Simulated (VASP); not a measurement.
# W (Im-3m) in VASP: single point with PBE

Aim: the single point of W with PBE.

All numbers are computed with VASP 6.6.1; they aren't measurements. Logs are shortened: lines on timing, memory, paths and dates and some standing lists are left out, and cuts for length are marked.

**1. The cell of the first run**

The structure is cubic, space group Im-3m (No. 229). Conventional cell: a = 3.184 Å, b = 3.184 Å, c = 3.184 Å, α = 90.00°, β = 90.00°, γ = 90.00°. W (site symmetry m-3m) has 14 W at 2.76 to 3.18 Å within 3.6 Å.

**2. Single point, PBE**

Input file INCAR:

```
SYSTEM = W
PREC     = Accurate       ! precision mode
ENCUT    = 500            ! plane-wave cutoff, eV
EDIFF    = 1E-6           ! SCF threshold, eV
ISMEAR   = 0              ! smearing method
SIGMA    = 0.1            ! smearing width, eV
LREAL    = .FALSE.        ! projectors in reciprocal space
LASPH    = .TRUE.         ! aspherical terms in the spheres
NELM     = 120            ! most SCF steps
ALGO     = Normal         ! electronic algorithm
ISIF     = 2              ! what is computed and relaxed
LWAVE    = .FALSE.        ! write WAVECAR
LCHARG   = .TRUE.         ! write CHGCAR
GGA      = PE             ! functional
LELF     = .TRUE.         ! ELF
LVHAR    = .TRUE.       
NBANDS   = 13             ! bands
GGA_COMPAT= .FALSE.
```

Input file KPOINTS:

```
regular mesh
0
G
  18 18 18
  0 0 0
```

Input file POSCAR:

```
W
1.0
   -1.5918580602      1.5918580602      1.5918580602
    1.5918580602     -1.5918580602      1.5918580602
    1.5918580602      1.5918580602     -1.5918580602
W
1
Direct
    0.0000000000      0.0000000000      0.0000000000
```

Potentials or basis: VASP PAW PBE potentials, release 64 (W_sv).

The run is started by

```console
cat potpaw_PBE.64/W_sv/POTCAR > POTCAR
mpirun -np 1 vasp_std > vasp.out
```

OUTCAR:

```text
SYSTEM = W
   PREC = Accurate
   ENCUT = 500
   EDIFF = 1E-6
   ISMEAR = 0
   LREAL = .FALSE.
   LASPH = .TRUE.
   NELM = 120
   ISIF = 2
   GGA = PE

 ion  position               nearest neighbor table
   1  0.000  0.000  0.000-

  LATTYP: Found a body centered cubic cell.
 ALAT       =     3.1837161204

  Lattice vectors:

 A1 = (  -1.5918580602,   1.5918580602,   1.5918580602)
 A2 = (   1.5918580602,  -1.5918580602,   1.5918580602)
 A3 = (   1.5918580602,   1.5918580602,  -1.5918580602)

Analysis of symmetry for initial positions (statically):
=====================================================================
 Subroutine PRICEL returns:
 Original cell was already a primitive cell.

 Routine SETGRP: Setting up the symmetry group for a
 body centered cubic supercell.

 Subroutine GETGRP returns: Found 48 space group operations
 (whereof 48 operations were pure point group operations)
 out of a pool of 48 trial point group operations.

The static configuration has the point symmetry O_h .

Analysis of symmetry for dynamics (positions and initial velocities):
=====================================================================
 Subroutine PRICEL returns:
 Original cell was already a primitive cell.

 Routine SETGRP: Setting up the symmetry group for a
 body centered cubic supercell.

 Subroutine GETGRP returns: Found 48 space group operations
 (whereof 48 operations were pure point group operations)
 out of a pool of 48 trial point group operations.

The dynamic configuration has the point symmetry O_h .

 Subroutine INISYM returns: Found 48 space group operations
 (whereof 48 operations are pure point group operations),
 and found     1 'primitive' translations

----------------------------------------------------------------------------------------

                                     Primitive cell

  volume of cell :      16.1352

  direct lattice vectors                    reciprocal lattice vectors
    -1.591858060  1.591858060  1.591858060     0.000000000  0.314098356  0.314098356
     1.591858060 -1.591858060  1.591858060     0.314098356  0.000000000  0.314098356
     1.591858060  1.591858060 -1.591858060     0.314098356  0.314098356  0.000000000

  length of vectors
     2.757179039  2.757179039  2.757179039     0.444202155  0.444202155  0.444202155

  position of ions in fractional coordinates (direct lattice)
     0.000000000  0.000000000  0.000000000

  ion indices of the primitive-cell ions
   primitive index   ion index
                 1           1

----------------------------------------------------------------------------------------

 KPOINTS: regular mesh

Automatic generation of k-mesh.
 Grid dimensions read from file:
 generate k-points for:   18   18   18

 Generating k-lattice:

  Cartesian coordinates                     Fractional coordinates (reciprocal lattice)
     0.000000000  0.017449909  0.017449909     0.055555556  0.000000000  0.000000000
     0.017449909  0.000000000  0.017449909     0.000000000  0.055555556  0.000000000
     0.017449909  0.017449909  0.000000000     0.000000000  0.000000000  0.055555556

  Length of vectors
     0.024677898  0.024677898  0.024677898

  Shift w.r.t. Gamma in fractional coordinates (k-lattice)
     0.000000000  0.000000000  0.000000000

 Subroutine IBZKPT returns following result:
 ===========================================

 Found    195 irreducible k-points:

 Following reciprocal coordinates:
            Coordinates               Weight
  0.000000  0.000000  0.000000      1.000000
  0.055556  0.000000  0.000000     12.000000
  0.111111  0.000000  0.000000     12.000000
  0.166667  0.000000  0.000000     12.000000
  0.222222  0.000000  0.000000     12.000000
  0.277778  0.000000  0.000000     12.000000
[... 16 lines left out ...]
  0.333333  0.111111 -0.000000     48.000000
  0.388889  0.111111  0.000000     48.000000
 [... further k-points ...]
   k-points           NKPTS =    195   k-points in BZ     NKDIM =    195   number of bands    NBANDS=     13
   number of dos      NEDOS =    301   number of ions     NIONS =      1
   total plane-waves  NPLWV =   8000
   dimension x,y,z NGX =    20 NGY =   20 NGZ =   20
   dimension x,y,z NGXF=    40 NGYF=   40 NGZF=   40
   ions per type =               1
   NGX,Y,Z   is equivalent  to a cutoff of  12.06, 12.06, 12.06 a.u.
   NGXF,Y,Z  is equivalent  to a cutoff of  24.12, 24.12, 24.12 a.u.
 SYSTEM =  W
   PREC   = accura    normal or accurate (medium, high low for compatibility)
   ISTART =      0    job   : 0-new  1-cont  2-samecut
   ICHARG =      2    charge: 1-file 2-atom 10-const
   ISPIN  =      1    spin polarized calculation?
   LNONCOLLINEAR =      F non collinear calculations
   LSORBIT =      F    spin-orbit coupling
   LASPH  =      T    aspherical Exc in radial PAW
   ENCUT  =  500.0 eV  36.75 Ry    6.06 a.u.   5.03  5.03  5.03*2*pi/ulx,y,z
   NELM   =    120;   NELMIN=  2; NELMDL= -5     # of ELM steps
   EDIFF  = 0.1E-05   stopping-criterion for ELM
   LREAL  =      F    real-space projection
   EDIFFG = 0.1E-04   stopping-criterion for IOM
   NSW    =      0    number of steps for IOM
   IBRION =     -1    ionic relax: 0-MD 1-quasi-New 2-CG
   NFREE  =      0    steps in history (QN), initial steepest desc. (CG)
   ISIF   =      2    stress and relaxation
   ISYM   =      2    0-nonsym 1-usesym 2-fastsym
   POTIM  = 0.5000    time-step for ionic-motion
   TEBEG  =    0.0;   TEEND  =   0.0 temperature during run
   PSTRESS=    0.0 pullay stress
   NELECT =      14.0000    total number of electrons
   NUPDOWN=      -1.0000    fix difference up-down
   EMIN   =  10.00;   EMAX   =-10.00  energy-range for DOS
   EFERMI =   0.00;   METHOD = LEGACY
   ISMEAR =     0;   SIGMA  =   0.10  broadening in eV -4-tet -1-fermi 0-gaus
   EFERMI_NEDOS =   21; number of points for ismear=-14 and -15
   IALGO  =     38    algorithm
   IMIX   =      4    mixing-type and parameters
     AMIX     =   0.40;   BMIX     =  1.00
     AMIX_MAG =   1.60;   BMIX_MAG =  1.00
  volume/ion in A,a.u.               =      16.14       108.89
  Fermi-wavevector in a.u.,A,eV,Ry     =   1.561444  2.950702 33.172479  2.438108
  Thomas-Fermi vector in A             =   2.664509
   LORBIT       =      0    0 simple, 1 ext, 2 COOP (PROOUT), +10 PAW based schemes
   GGA     = PE    functional components
   LHFCALC =     F    Hartree Fock is set to
   AEXX    =    0.0000 exact exchange contribution
   IVDW    =     0    specifies the selected vdW correction
   LEPSILON=     F    determine dielectric tensor
   LRPA    =     F    only Hartree local field effects (RPA)
 non-spin polarized calculation
 Gauss-broadening in eV      SIGMA  =   0.10
  energy-cutoff  :      500.00
  volume of cell :       16.14
 maximum number of plane-waves:       420
   NGX =  9   NGY =  9   NGZ =  9

 number of electron      14.0000000 magnetization

 Free energy of the ion-electron system (eV)
  ---------------------------------------------------
  ext. energy  EPLUGINS =         0.00000000
  ---------------------------------------------------
  free energy    TOTEN  =       -12.95107999 eV

  energy without entropy =      -12.94750700  energy(sigma->0) =      -12.94929350

 E-fermi :  11.1874     XC(G=0): -13.5400

 val. band max:       11.1832962152   @ k =  -0.2778   0.3333   0.2222
 cond. band min:      11.1995624338   @ k =   0.5000   0.5000   0.2222
 fundamental gap:      0.0162662186
 Fermi energy:        11.1874328673

 k-point     1 :       0.0000    0.0000    0.0000
  band No.  band energies     occupation
      1     -63.0132      2.00000
      2     -26.6011      2.00000
      3     -26.6011      2.00000
      4     -26.6011      2.00000
      5       1.6497      2.00000
      6       9.9916      2.00000
      7       9.9916      2.00000
      8       9.9916      2.00000
      9      13.4104      0.00000
     10      13.4104      0.00000
     11      25.6647      0.00000
     12      25.6647      0.00000
     13      25.6647      0.00000

 k-point     2 :       0.0556    0.0000    0.0000
  band No.  band energies     occupation
      1     -63.0096      2.00000
      2     -26.6407      2.00000
      3     -26.6135      2.00000
      4     -26.6013      2.00000
      5       1.7964      2.00000
      6       9.9023      2.00000
      7       9.9718      2.00000
      8      10.1325      2.00000
      9      13.2668      0.00000
     10      13.4113      0.00000
     11      25.7901      0.00000
     12      25.9146      0.00000
     13      26.0227      0.00000

 k-point     3 :       0.1111    0.0000    0.0000
  band No.  band energies     occupation
      1     -62.9989      2.00000
      2     -26.7534      2.00000
      3     -26.6490      2.00000
      4     -26.6018      2.00000
      5       2.2207      2.00000
      6       9.6556      2.00000
      7       9.8859      2.00000
      8      10.5511      2.00000
      9      12.9584      0.00000
     10      13.4209      0.00000
     11      26.1032      0.00000
     12      26.6414      0.00000
     13      26.9346      0.00000
[... 305 lines left out ...]
 k-point    23 :       0.3333    0.1111   -0.0000
  band No.  band energies     occupation
      1     -62.8995      2.00000
      2     -27.6572      2.00000
      3     -26.9885      2.00000
      4     -26.6597      2.00000
      5       5.4474      2.00000
      6       7.9935      2.00000
      7       9.8630      2.00000
      8      13.0950      0.00000
      9      14.2491      0.00000
     10      16.4439      0.00000
     11      22.9930      0.00000
     12      24.4132      0.00000
     13      28.7473      0.00000

 k-point    24 :       0.3889    0.1111    0.0000
  band No.  band energies     occupation
      1     -62.8892      2.00000
      2     -27.7406      2.00000
      3     -27.0299      2.00000
      4     -26.6610      2.00000
      5       5.4550      2.00000
      6       7.8546      2.00000
      7      10.5750      2.00000
      8      13.1764      0.00000
      9      14.4706      0.00000
     10      17.4635      0.00000
     11      21.8627      0.00000
     12      23.6646      0.00000
     13      27.7455      0.00000

 [... further k-points ...]
[... 5 lines left out ...]
  --------------------------------------------------------------------------------------
  -------------------------------------------------------------------------------------
  Total        0.0433485      0.0433485      0.0433485      0.0000000      0.0000000      0.0000000
  in kB        4.3043859      4.3043859      4.3043859      0.0000000      0.0000000      0.0000000
  external PRESSURE =       4.3043859 kB  Pullay stress =       0.0000000 kB

 VOLUME and BASIS-vectors are now :
 -----------------------------------------------------------------------------
  energy-cutoff  :      500.00
  volume of cell :       16.14
      direct lattice vectors                 reciprocal lattice vectors
    -1.591858060  1.591858060  1.591858060     0.000000000  0.314098356  0.314098356
     1.591858060 -1.591858060  1.591858060     0.314098356  0.000000000  0.314098356
     1.591858060  1.591858060 -1.591858060     0.314098356  0.314098356  0.000000000

 POSITION                                       TOTAL-FORCE (eV/Angst)
 -----------------------------------------------------------------------------------
      0.00000      0.00000      0.00000         0.000000      0.000000      0.000000
 -----------------------------------------------------------------------------------
    total drift:                                0.000000     -0.000000      0.000000

  FREE ENERGIE OF THE ION-ELECTRON SYSTEM (eV)
  ---------------------------------------------------
  free  energy   TOTEN  =       -12.9510799910 eV

  energy  without entropy=      -12.9475070014  energy(sigma->0) =      -12.94929350
```

Run time: 23 s. Hardware: 1 thread of Intel Xeon (Emerald Rapids), shared host; peak memory 0.15 GiB.

Results:

- Free energy: -12.9511 eV
- Pressure: 0.4 GPa
- Band gap on the k mesh: zero (bands 7 and 8 overlap by 6.24 eV)

Caveat: spin-orbit coupling is left out, which moves the levels of the heavy elements.
